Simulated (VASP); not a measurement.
Mg: single point with LDA

Crystal: Mg.

```
Mg
1.0
     3.14661    0.00000    0.00000
    -1.57331    2.72505    0.00000
     0.00000    0.00000    5.03889
Mg
2
Direct
  0.33333 0.66667 0.25000
  0.66667 0.33333 0.75000
```

| Item | Value |
| --- | --- |
| Program | VASP 6.6.1 |
| Task | single point |
| Functional | LDA |
| Potentials or basis | VASP PAW LDA potentials, release 64 (Mg) |
| Cutoff | 600 eV |
| k mesh | 15 × 15 × 8 |
| Occupations | gaussian, width 0.1 eV |
| Spin | no spin polarisation |

```yaml
Pressure: -0.3 GPa
Band_gap_on_the_k_mesh: zero (bands 2 and 3 overlap by 2.05 eV)
```

Levels at points of the mesh, in eV from the Fermi level:
```tsv
k point	band 1	band 2	band 3	band 4	band 5	band 6
(0.00, 0.00, 0.00)	-7.18	-1.67	-1.14	11.10	11.10	11.24
(0.00, 0.00, 0.50)	-5.71	-5.71	5.42	5.42	11.87	11.87
```

Wall time 26 s on 1 thread of Intel(R) Xeon(R) Processor (Emerald Rapids), with other jobs on the host, peak memory 0.19 GiB.
